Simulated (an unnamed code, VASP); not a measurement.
## One calculation of Mg3CdS2, two programs

```
Mg Cd S
1.0
     4.49153    0.00000    0.00000
    -2.24577    3.88978    0.00000
     0.00000    0.00000    6.83440
Mg Cd S
3 1 2
Direct
  0.81664 0.18336 0.50000
  0.81664 0.63329 0.50000
  0.36671 0.18336 0.50000
  0.00000 0.00000 0.00000
  0.00000 0.00000 0.67428
  0.00000 0.00000 0.32572
```

Alike in both runs: task relaxation of cell and atoms; functional PBE; k mesh 6 × 6 × 4; occupations gaussian, width 0.1 eV; no spin polarisation.

```csv
,VASP,unnamed code
version,VASP 6.6.1,unnamed code
potentials or method,"VASP PAW PBE potentials, release 64 (Mg, Cd, S), cutoff 600 eV","scalar-relativistic, plane waves, PAW"
valence electrons in the cell,30,62
```

```csv
,VASP,unnamed code,unnamed code less VASP
"gap on the k mesh at the Fermi level, each at its own relaxed structure (eV)",0.25,0.48,+0.228
relaxed volume (Å³/atom),56.39,60.36,+3.971
relaxed cell length with the largest relative difference (Å),10.620,11.323,+0.7025
```

One of these differences is far larger than is usual between the two programs; its cause wasn't traced. VASP's potentials hold 30 valence electrons a cell and the unnamed code's 62, so a difference there can come from the potentials and not from the codes.

Noted on VASP's run: the volume moved by over 15 %.

How long it took:

|  | VASP | unnamed code |
| --- | --- | --- |
| wall time | not given | 191 s |
| run on | 1 core | 1 thread |
| processor | Intel Xeon 8259CL | Intel Xeon 6975P-C (Granite Rapids) |
| launch command | `mpirun -np 1 vasp_std > vasp.out` | `dft run input.yaml --threads 1 --pin off --max-ram 2560MiB --backend cpu --events-out ev --progress --plain --runs-dir out` |

Each time is that of a single run on a shared host, so it is rough. The unnamed code's time covers its whole relaxation, of 25 steps. The unnamed code was a development build. These times show the scale of the cost.
